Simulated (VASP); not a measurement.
A run of VASP 6.6.1:

File INCAR:

```
ALGO = Normal ; EDIFF = 1E-6
ENCUT = 520 ; GGA_COMPAT = F
ISIF = 2 ; ISMEAR = -1
LASPH = T ; LCHARG = F
LREAL = F ; LWAVE = F
NBANDS = 104 ; NELM = 120
PREC = Accurate ; SIGMA = 0.01
```

The input KPOINTS:

```
Automatic mesh
0
Gamma
  1 1 1
  0.25 0.25 0.25
```

POSCAR

```
Hf7GeO15
1.0
   -0.8929106200      5.2124939800      5.2775973300
    4.2687115500      0.0000000000      5.2725637200
    5.1616221700      5.2124939800     -0.0050336100
Hf Ge O
7 1 15
Direct
    0.4332018200      0.2652678400      0.0269622600
    0.9537112400      0.7529294000      0.5100772600
    0.0098346400      0.7776417200      0.9449610800
    0.5107765600      0.2981679400      0.4352352700
    0.0585510200      0.2174537100      0.4893529300
    0.5429356500      0.7326009900      1.0099128500
    0.9781798600      0.2225078100      0.0504927000
    0.5237365700      0.6773675100      0.5644621200
    0.1140208500      0.8495864800      0.6161629800
    0.6425277400      0.3416645600      0.1095229300
    0.0817154600      0.4162968900      0.1347265300
    0.8185324200      0.5174045400      0.5446247200
    0.3429227600      0.6448817300      0.9472183300
    0.8459250800      0.1457996500      0.4117518700
    0.3828535800      0.1311595000      0.3554352400
    0.8691551700      0.5994800600      0.8544527200
    0.2955433600      0.0331320700      0.0522465700
    0.0568827900      0.1232176100      0.7981038900
    0.5483761100      0.6205513000      0.3082046100
    0.2033287500      0.4927182700      0.4529295600
    0.6899179900      0.9736292400      0.9553704000
    0.4657667500      0.3841900700      0.6984668800
    0.9420226100      0.8869184500      0.1973045600
```

Potentials or basis: VASP PAW LDA potentials, release 64 (Hf_pv, Ge_d, O).

Command:

```console
$ cat potpaw_LDA.64/Hf_pv/POTCAR potpaw_LDA.64/Ge_d/POTCAR potpaw_LDA.64/O/POTCAR > POTCAR
$ mpirun -np 1 vasp_std > vasp.out
```

Hardware: 1 thread of Intel Xeon 8481C, with other jobs on the host.

How long does it take, and how much memory?

Run time: 2.4 min on 1 thread of Intel Xeon 8481C (shared host), peak memory 0.32 GiB. Counts: scf iterations 16, k points 2.
